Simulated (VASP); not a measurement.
# MgS (Imm2) in VASP: single point with PBEsol

Aim: the single point of MgS with PBEsol.

Program: VASP 6.6.1. These are calculated values, not measurements. Logs are shortened: lines on timing, memory, paths and dates and some standing lists are left out, and cuts for length are marked.

## 1. The cell of the first run

It takes space group Imm2 (No. 44, orthorhombic). The conventional cell has a = 3.987 Å, b = 4.005 Å, c = 5.663 Å, α = 90.00°, β = 90.00°, γ = 90.00°. Mg (site symmetry mm2) has 4 S at 2.44 to 2.45 Å within 3.2 Å. S (site symmetry mm2) has 4 Mg at 2.44 to 2.45 Å within 3.2 Å.

## 2. Single point, PBEsol

Contents of INCAR:

```
PREC = Accurate
ENCUT = 600
EDIFF = 1E-6
ISMEAR = 0
SIGMA = 0.1
LREAL = F
LASPH = T
NELM = 120
ALGO = Normal
ISIF = 2
LWAVE = F
LCHARG = F
GGA = PS
NBANDS = 16
GGA_COMPAT = F
```

Contents of KPOINTS:

```
Automatic mesh
0
Gamma
  4 4 4
```

Contents of POSCAR:

```
MgS
1.0
    4.0045550873      0.0000000000      0.0000000000
    0.0000000000      5.6632961158      0.0000000000
    0.0000000000      0.0000000000      3.9866683793
Mg S
2 2
Direct
    0.0000000000      0.0000000000      0.0000000000
    0.5000000000      0.5000000000      0.5000000000
    0.0000000000      0.2500000000      0.5000000000
    0.5000000000      0.7500000000      0.0000000000
```

Potentials or basis: VASP PAW PBE potentials, release 64 (Mg, S).

Started as:

```
cat potpaw_PBE.64/Mg/POTCAR potpaw_PBE.64/S/POTCAR > POTCAR
mpirun -np 1 vasp_std > vasp.out
```

OUTCAR:

```text
PREC = Accurate
   ENCUT = 600
   EDIFF = 1E-6
   ISMEAR = 0
   LREAL = F
   LASPH = T
   NELM = 120
   ISIF = 2
   GGA = PS

 ion  position               nearest neighbor table
   1  0.000  0.000  0.000-   3 2.44   3 2.44   4 2.45   4 2.45
   2  0.500  0.500  0.500-   4 2.44   4 2.44   3 2.45   3 2.45
   3  0.000  0.250  0.500-   1 2.44   1 2.44   2 2.45   2 2.45
   4  0.500  0.750  0.000-   2 2.44   2 2.44   1 2.45   1 2.45

  LATTYP: Found a simple orthorhombic cell.
 ALAT       =     3.9866683793
 B/A-ratio  =     1.0044866305
 C/A-ratio  =     1.4205586161

  Lattice vectors:

 A1 = (   0.0000000000,   0.0000000000,   3.9866683793)
 A2 = (   4.0045550873,   0.0000000000,   0.0000000000)
 A3 = (   0.0000000000,   5.6632961158,   0.0000000000)

Analysis of symmetry for initial positions (statically):
=====================================================================
 Subroutine PRICEL returns following result:

  LATTYP: Found a body centered orthorhombic cell.
 ALAT       =     3.9866683793
 B/A-ratio  =     1.0044866305
 C/A-ratio  =     1.4205586161

  Lattice vectors:

 A1 = (  -2.0022775437,  -2.8316480579,  -1.9933341896)
 A2 = (   2.0022775437,  -2.8316480579,   1.9933341896)
 A3 = (  -2.0022775437,   2.8316480579,   1.9933341897)

   2 primitive cells build up your supercell.

 Routine SETGRP: Setting up the symmetry group for a
 simple orthorhombic supercell.

 Subroutine GETGRP returns: Found  4 space group operations
 (whereof  4 operations were pure point group operations)
 out of a pool of  8 trial point group operations.

The static configuration has the point symmetry C_2v.

Analysis of symmetry for dynamics (positions and initial velocities):
=====================================================================
 Subroutine PRICEL returns following result:

  LATTYP: Found a body centered orthorhombic cell.
 ALAT       =     3.9866683793
 B/A-ratio  =     1.0044866305
 C/A-ratio  =     1.4205586161

  Lattice vectors:

 A1 = (  -2.0022775437,  -2.8316480579,  -1.9933341896)
 A2 = (   2.0022775437,  -2.8316480579,   1.9933341896)
 A3 = (  -2.0022775437,   2.8316480579,   1.9933341897)

   2 primitive cells build up your supercell.

 Routine SETGRP: Setting up the symmetry group for a
 simple orthorhombic supercell.

 Subroutine GETGRP returns: Found  4 space group operations
 (whereof  4 operations were pure point group operations)
 out of a pool of  8 trial point group operations.

The dynamic configuration has the point symmetry C_2v.

 Subroutine INISYM returns: Found  4 space group operations
 (whereof  4 operations are pure point group operations),
 and found     2 'primitive' translations

----------------------------------------------------------------------------------------

                                     Primitive cell

  volume of cell :      45.2068

  direct lattice vectors                    reciprocal lattice vectors
    -2.002277544 -2.831648058 -1.993334190    -0.249715631 -0.176575616  0.000000000
     2.002277544 -2.831648058  1.993334190     0.000000000 -0.176575616  0.250836013
    -2.002277544  2.831648058  1.993334190    -0.249715631  0.000000000  0.250836013

  length of vectors
     4.000090909  4.000090909  4.000090909     0.305837938  0.306753408  0.353944348

  position of ions in fractional coordinates (direct lattice)
     0.000000000  0.000000000  0.000000000
     0.750000000  0.250000000  0.500000000

  ion indices of the primitive-cell ions
   primitive index   ion index
                 1           1
                 2           3

----------------------------------------------------------------------------------------

 KPOINTS: Automatic mesh

Automatic generation of k-mesh.
 Grid dimensions read from file:
 generate k-points for:    4    4    4

 Generating k-lattice:

  Cartesian coordinates                     Fractional coordinates (reciprocal lattice)
     0.062428908  0.000000000  0.000000000     0.250000000  0.000000000  0.000000000
     0.000000000  0.044143904  0.000000000     0.000000000  0.250000000  0.000000000
     0.000000000  0.000000000  0.062709003     0.000000000  0.000000000  0.250000000

  Length of vectors
     0.062428908  0.044143904  0.062709003

  Shift w.r.t. Gamma in fractional coordinates (k-lattice)
     0.000000000  0.000000000  0.000000000

 Subroutine IBZKPT returns following result:
 ===========================================

 Found     27 irreducible k-points:

 Following reciprocal coordinates:
            Coordinates               Weight
  0.000000  0.000000  0.000000      1.000000
  0.250000  0.000000  0.000000      2.000000
  0.500000  0.000000  0.000000      1.000000
  0.000000  0.250000  0.000000      2.000000
  0.250000  0.250000  0.000000      4.000000
  0.500000  0.250000  0.000000      2.000000
[... 16 lines left out ...]
  0.250000  0.250000  0.500000      4.000000
  0.500000  0.250000  0.500000      2.000000
 [... further k-points ...]
   k-points           NKPTS =     27   k-points in BZ     NKDIM =     27   number of bands    NBANDS=     16
   number of dos      NEDOS =    301   number of ions     NIONS =      4
   total plane-waves  NPLWV =  49152
   dimension x,y,z NGX =    32 NGY =   48 NGZ =   32
   dimension x,y,z NGXF=    64 NGYF=   96 NGZF=   64
   ions per type =               2   2
   NGX,Y,Z   is equivalent  to a cutoff of  13.28, 14.09, 13.34 a.u.
   NGXF,Y,Z  is equivalent  to a cutoff of  26.57, 28.18, 26.69 a.u.
 SYSTEM =  unknown system
   PREC   = accura    normal or accurate (medium, high low for compatibility)
   ISTART =      0    job   : 0-new  1-cont  2-samecut
   ICHARG =      2    charge: 1-file 2-atom 10-const
   ISPIN  =      1    spin polarized calculation?
   LNONCOLLINEAR =      F non collinear calculations
   LSORBIT =      F    spin-orbit coupling
   LASPH  =      T    aspherical Exc in radial PAW
   ENCUT  =  600.0 eV  44.10 Ry    6.64 a.u.   8.00 11.31  7.96*2*pi/ulx,y,z
   NELM   =    120;   NELMIN=  2; NELMDL= -5     # of ELM steps
   EDIFF  = 0.1E-05   stopping-criterion for ELM
   LREAL  =      F    real-space projection
[... 7 lines left out ...]
   TEBEG  =    0.0;   TEEND  =   0.0 temperature during run
   PSTRESS=    0.0 pullay stress
   NELECT =      16.0000    total number of electrons
   NUPDOWN=      -1.0000    fix difference up-down
   EMIN   =  10.00;   EMAX   =-10.00  energy-range for DOS
   EFERMI =   0.00;   METHOD = LEGACY
   ISMEAR =     0;   SIGMA  =   0.10  broadening in eV -4-tet -1-fermi 0-gaus
   EFERMI_NEDOS =   21; number of points for ismear=-14 and -15
   IALGO  =     38    algorithm
   IMIX   =      4    mixing-type and parameters
     AMIX     =   0.40;   BMIX     =  1.00
     AMIX_MAG =   1.60;   BMIX_MAG =  1.00
  volume/ion in A,a.u.               =      22.60       152.54
  Fermi-wavevector in a.u.,A,eV,Ry     =   0.919116  1.736877 11.493848  0.844774
  Thomas-Fermi vector in A             =   2.044274
   LORBIT       =      0    0 simple, 1 ext, 2 COOP (PROOUT), +10 PAW based schemes
   GGA     = PS    functional components
   LHFCALC =     F    Hartree Fock is set to
   AEXX    =    0.0000 exact exchange contribution
   IVDW    =     0    specifies the selected vdW correction
   LEPSILON=     F    determine dielectric tensor
   LRPA    =     F    only Hartree local field effects (RPA)
 non-spin polarized calculation
 Gauss-broadening in eV      SIGMA  =   0.10
  energy-cutoff  :      600.00
  volume of cell :       90.41
 maximum number of plane-waves:      3048
 NGX is ok and might be reduce to    32

 number of electron      16.0000001 magnetization

 Free energy of the ion-electron system (eV)
  ---------------------------------------------------
  ext. energy  EPLUGINS =         0.00000000
  ---------------------------------------------------
  free energy    TOTEN  =       -17.82491942 eV

  energy without entropy =      -17.82491942  energy(sigma->0) =      -17.82491942

 E-fermi :   1.4743     XC(G=0):  -8.5895

 val. band max:        1.0380407317   @ k =   0.0000   0.0000   0.0000
 cond. band min:       4.3407927860   @ k =   0.0000   0.0000   0.0000
 fundamental gap:      3.3027520543
 Fermi energy:         1.4743051253

 k-point     1 :       0.0000    0.0000    0.0000
  band No.  band energies     occupation
      1     -10.2526      2.00000
      2      -9.3299      2.00000
      3      -1.8426      2.00000
      4      -0.0329      2.00000
      5      -0.0030      2.00000
      6       1.0236      2.00000
[... 8 lines left out ...]
     15      11.7987      0.00000
     16      11.8367      0.00000

 k-point     2 :       0.2500    0.0000    0.0000
  band No.  band energies     occupation
      1     -10.0273      2.00000
      2      -9.3443      2.00000
      3      -1.5052      2.00000
      4      -0.9004      2.00000
      5      -0.3066      2.00000
      6       0.2189      2.00000
[... 8 lines left out ...]
     15      10.4482      0.00000
     16      10.5230      0.00000

 k-point     3 :       0.5000    0.0000    0.0000
  band No.  band energies     occupation
      1      -9.5758      2.00000
      2      -9.5758      2.00000
      3      -1.4462      2.00000
      4      -1.4462      2.00000
      5      -0.4094      2.00000
      6      -0.4094      2.00000
[... 8 lines left out ...]
     15       9.6972      0.00000
     16       9.6972      0.00000

 k-point     4 :       0.0000    0.2500    0.0000
  band No.  band energies     occupation
      1     -10.1338      2.00000
      2      -9.4847      2.00000
      3      -1.5517      2.00000
      4       0.0974      2.00000
      5       0.1258      2.00000
      6       0.3221      2.00000
[... 8 lines left out ...]
     15      10.3201      0.00000
     16      10.8455      0.00000

 k-point     5 :       0.2500    0.2500    0.0000
  band No.  band energies     occupation
      1      -9.9330      2.00000
      2      -9.4501      2.00000
      3      -1.6778      2.00000
      4      -0.8737      2.00000
      5      -0.3238      2.00000
      6       0.3217      2.00000
[... 8 lines left out ...]
     15       9.4390      0.00000
     16      10.2840      0.00000

 k-point     6 :       0.5000    0.2500    0.0000
  band No.  band energies     occupation
      1      -9.5664      2.00000
      2      -9.5664      2.00000
      3      -1.8956      2.00000
      4      -1.8956      2.00000
      5       0.2170      2.00000
      6       0.2170      2.00000
[... 8 lines left out ...]
     15       9.6548      0.00000
     16       9.6548      0.00000
[... 267 lines left out ...]
 k-point    21 :       0.5000    0.0000    0.5000
  band No.  band energies     occupation
      1      -9.3262      2.00000
      2      -9.3262      2.00000
      3      -1.8314      2.00000
      4      -1.8314      2.00000
      5      -0.0290      2.00000
      6      -0.0290      2.00000
[... 8 lines left out ...]
     15      13.1925      0.00000
     16      13.1958      0.00000

 k-point    22 :       0.0000    0.2500    0.5000
  band No.  band energies     occupation
      1      -9.5585      2.00000
      2      -9.5585      2.00000
      3      -1.8954      2.00000
      4      -1.8954      2.00000
      5       0.2151      2.00000
      6       0.2151      2.00000
[... 8 lines left out ...]
     15       9.6603      0.00000
     16       9.6603      0.00000

 k-point    23 :       0.2500    0.2500    0.5000
  band No.  band energies     occupation
      1      -9.4442      2.00000
      2      -9.4442      2.00000
      3      -1.6742      2.00000
      4      -1.6742      2.00000
      5      -0.3174      2.00000
      6      -0.3174      2.00000
[... 8 lines left out ...]
     15      10.2452      0.00000
     16      10.2452      0.00000

 k-point    24 :       0.5000    0.2500    0.5000
  band No.  band energies     occupation
      1      -9.3217      2.00000
      2      -9.3217      2.00000
      3      -1.6492      2.00000
      4      -1.6492      2.00000
      5      -0.3649      2.00000
      6      -0.3649      2.00000
[... 8 lines left out ...]
     15      11.0945      0.00000
     16      11.0945      0.00000

 [... further k-points ...]

------------------------ aborting loop because EDIFF is reached ----------------------------------------

  FORCE on cell =-STRESS in cart. coord.  units (eV):
  Direction    XX          YY          ZZ          XY          YZ          ZX
  --------------------------------------------------------------------------------------
  -------------------------------------------------------------------------------------
  Total       -0.1691323     -0.1443171      0.0971139      0.0000000      0.0000000      0.0000000
  in kB       -2.9971162     -2.5573771      1.7209100      0.0000000      0.0000000      0.0000000
  external PRESSURE =      -1.2778611 kB  Pullay stress =       0.0000000 kB

 VOLUME and BASIS-vectors are now :
 -----------------------------------------------------------------------------
  energy-cutoff  :      600.00
  volume of cell :       90.41
      direct lattice vectors                 reciprocal lattice vectors
     4.004555087  0.000000000  0.000000000     0.249715631  0.000000000  0.000000000
     0.000000000  5.663296116  0.000000000     0.000000000  0.176575616  0.000000000
     0.000000000  0.000000000  3.986668379     0.000000000  0.000000000  0.250836013

 POSITION                                       TOTAL-FORCE (eV/Angst)
 -----------------------------------------------------------------------------------
      0.00000      0.00000      0.00000        -0.000000     -0.027469     -0.000000
      2.00228      2.83165      1.99333        -0.000000     -0.027469      0.000000
      0.00000      1.41582      1.99333        -0.000000      0.027469     -0.000000
      2.00228      4.24747      0.00000         0.000000      0.027469      0.000000
 -----------------------------------------------------------------------------------
    total drift:                                0.000000     -0.000079     -0.000000

  FREE ENERGIE OF THE ION-ELECTRON SYSTEM (eV)
  ---------------------------------------------------
  free  energy   TOTEN  =       -17.8249194217 eV

  energy  without entropy=      -17.8249194217  energy(sigma->0) =      -17.82491942
```

Run time: 49 s. Hardware: 1 thread of Intel Xeon (Emerald Rapids), shared host; peak memory 0.23 GiB.

What came out:

* Free energy: -17.8249 eV
* Pressure: -0.1 GPa
* Largest force: 0.027 eV/Å
* Band gap on the k mesh: 3.30 eV

Forces in eV/Å, atoms in the order of the input:
```
Mg   0.000 -0.027  0.000
Mg   0.000 -0.027  0.000
S    0.000  0.027  0.000
S    0.000  0.027  0.000
```

Levels at points of the mesh, in eV from the valence-band top:
| k point | band 4 | band 5 | band 6 | band 7 | band 8 | band 9 | band 10 | band 11 | band 12 | band 13 |
| --- | --- | --- | --- | --- | --- | --- | --- | --- | --- | --- |
| (0.00, 0.00, 0.00) | -1.07 | -1.04 | -0.01 | -0.01 | 0.00 | 3.30 | 3.70 | 5.55 | 7.84 | 7.87 |
| (0.50, 0.00, 0.00) | -2.48 | -1.45 | -1.45 | -0.35 | -0.35 | 6.28 | 6.28 | 6.70 | 6.70 | 7.88 |
| (0.00, 0.50, 0.00) | -1.80 | -0.60 | -0.60 | -0.57 | -0.57 | 5.01 | 5.01 | 6.44 | 6.44 | 8.27 |
| (0.50, 0.50, 0.00) | -3.21 | -0.34 | -0.34 | -0.33 | -0.33 | 5.01 | 5.01 | 7.52 | 7.52 | 7.57 |
| (0.00, 0.00, 0.50) | -2.49 | -1.44 | -1.44 | -0.36 | -0.36 | 6.26 | 6.26 | 6.68 | 6.68 | 7.87 |
| (0.50, 0.00, 0.50) | -2.87 | -1.07 | -1.07 | -1.07 | -1.07 | 3.69 | 3.69 | 5.53 | 5.53 | 11.06 |
| (0.00, 0.50, 0.50) | -3.21 | -0.35 | -0.35 | -0.34 | -0.34 | 4.99 | 4.99 | 7.52 | 7.52 | 7.53 |
| (0.50, 0.50, 0.50) | -2.34 | -1.89 | -1.89 | -1.38 | -1.38 | 5.37 | 5.37 | 7.89 | 7.89 | 8.06 |

Caveat: the PAW data sets were made with another functional, which shifts forces and pressure a little. A k mesh can miss the band edges.
